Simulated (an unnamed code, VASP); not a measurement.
# TaHO2: VASP beside the unnamed code

INCAR

```
SYSTEM = TaHO2
ALGO = Normal
EDIFF = 1E-6
ENCUT = 700
GGA = PE
GGA_COMPAT = .False.
ISIF = 2
ISMEAR = 0
LASPH = .True.
LCHARG = .False.
LREAL = .False.
LWAVE = .False.
NBANDS = 36
NELM = 120
PREC = Accurate
SIGMA = 0.2
```

The input KPOINTS:

```
k-points
0
Gamma
  8 4 4
  0 0 0
```

The input POSCAR:

```
TaHO2
1.0
    1.4717972446     -2.5492276061      0.0000000000
   -4.4153917339     -2.5492276061      0.0000000000
    0.0000000000      0.0000000000     -5.6014139300
Ta H O
2 2 4
Direct
    0.5000000000      0.8333333333      0.0000000000
    0.0000000000      0.3333333333      0.0000000000
    0.0000000000      0.6666666667      0.5000000000
    0.5000000000      0.1666666667      0.5000000000
    1.0000000000      1.0000000000      0.7799709948
    0.5000000000      0.5000000000      0.7799709948
    1.0000000000      1.0000000000      0.2200290052
    0.5000000000      0.5000000000      0.2200290052
```

Input for the unnamed code:

```yaml
crystal:
  lattice:
    - [1.4717972446, -2.5492276061, 0.0]
    - [-4.4153917339, -2.5492276061, 0.0]
    - [0.0, 0.0, -5.60141393]
  atoms:
    - { symbol: Ta, position: [0.5, 0.8333333333, 0.0] }
    - { symbol: Ta, position: [0.0, 0.3333333333, 0.0] }
    - { symbol: H, position: [0.0, 0.6666666667, 0.5] }
    - { symbol: H, position: [0.5, 0.1666666667, 0.5] }
    - { symbol: O, position: [1.0, 1.0, 0.7799709948] }
    - { symbol: O, position: [0.5, 0.5, 0.7799709948] }
    - { symbol: O, position: [1.0, 1.0, 0.2200290052] }
    - { symbol: O, position: [0.5, 0.5, 0.2200290052] }
basis:
  ecutwfc: 420
kpoints:
  mp_grid: { grid: [8, 4, 4] }
hamiltonian:
  xc: pbe
scf:
  occupations: { method: gaussian, width: 0.2 }
  lower_state_search: "off"
output:
  forces: true
  stress: true
  eigenvalues: true
```

Alike in both runs: task single point; functional PBE; k mesh 8 × 4 × 4; occupations gaussian, width 0.2 eV; no spin polarisation.

```csv
,VASP,unnamed code
version,VASP 6.6.1,unnamed code
potentials or method,"VASP PAW PBE potentials, release 64 (Ta_sv_GW, H, O)","scalar-relativistic, plane waves, PAW"
plane-wave cutoff (eV),700,420
valence electrons in the cell,52,52
```

|  | VASP | unnamed code | unnamed code less VASP |
| --- | --- | --- | --- |
| gap on the k mesh at the Fermi level (eV) | none | none | - |
| pressure (GPa) | 0.1 | 0.1 | +0.02 |
| rms of the force components (eV/Å) | 0.031 | 0.025 | -0.0059 |

Atom by atom the forces differ by 0.020 eV/Å (rms over components). A gap of «none» marks a metal or a gap that the smearing closes. The functional is the same, so the differences come from potentials, cutoffs and numerics.

Spin-orbit coupling is off throughout.

Cost of the runs:

- unnamed code: 22 s of wall time on 1 thread of an Arm Neoverse N1, started by `dft run input.yaml --threads 1 --pin off --max-ram 2560MiB --backend cpu --events-out ev --progress --plain --runs-dir out`.

Each time is that of a single run on a host shared with other jobs, which can slow it. A time includes anything else that the run computed. The unnamed code was a development build. These times show the scale of the cost.
